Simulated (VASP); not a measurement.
Write the native input for VASP 6.6.1 that does the following.

* Task: single point
* Functional: PBE
* Dispersion: D3(BJ)
* Potentials or basis: VASP PAW PBE potentials, release 64 (Hf_pv, S, N)
* Cutoff: 520 eV
* k mesh: 9 × 9 × 1
* Occupations: gaussian, width 0.05 eV
* Spin: no spin polarisation
* Dipole correction: yes
* Further INCAR settings: ALGO = Normal; EDIFF = 1e-06; NBANDS = 24; NELMDL = -8

The structure of HfS2N2 lies in POSCAR:

```
HfS2N2
1.0
    3.5128933307      0.0000000000      0.0000000000
   -1.7564466654      3.0422548652      0.0000000000
    0.0000000000      0.0000000000     21.6400026297
Hf S N
1 2 2
Direct
    0.0000000000      0.0000000000      0.2573937448
    0.3333333333      0.6666666667      0.3299446286
    0.3333333333      0.6666666667      0.1848428611
    0.8333333333      1.0000000000      0.4639557028
    0.8333333333      1.0000000000      0.5147874896
```

One way to write it, as run:

INCAR

```
SYSTEM = HfS2N2
  PREC = Accurate
  ENCUT = 520
  EDIFF = 1E-6
  ISMEAR = 0
  SIGMA = 0.05
  LREAL = .FALSE.
  LASPH = .TRUE.
  NELM = 120
  ALGO = Normal
  ISIF = 2
  LWAVE = .FALSE.
  LCHARG = .FALSE.
  LDIPOL = .TRUE.
  IDIPOL = 3
  DIPOL = 0.5 0.5 0.350
  GGA = PE
  IVDW = 12
  NBANDS = 24
  GGA_COMPAT = .FALSE.
  NELMDL = -8
```

KPOINTS

```
Automatic mesh
0
G
  9 9 1
  0 0 0
```

Potentials or basis: VASP PAW PBE potentials, release 64 (Hf_pv, S, N).

The run is started by

```sh
$ cat potpaw_PBE.64/Hf_pv/POTCAR potpaw_PBE.64/S/POTCAR potpaw_PBE.64/N/POTCAR > POTCAR
$ mpirun -np 1 vasp_std > vasp.out
```

It gave:

| Quantity | Value |
| --- | --- |
| Largest force | 2.125 eV/Å |
| Band gap on the k mesh | 1.06 eV (least direct gap 1.41 eV) |
| Dispersion energy per atom | -0.179 eV |

Caveat: the standard files for N, O and F lose accuracy on very short bonds; spin-orbit coupling is left out, which moves the levels of the heavy elements.

Run time: 4.4 min on 1 thread of Intel(R) Xeon(R) 6975P-C (Granite Rapids) (shared host), peak memory 0.49 GiB.
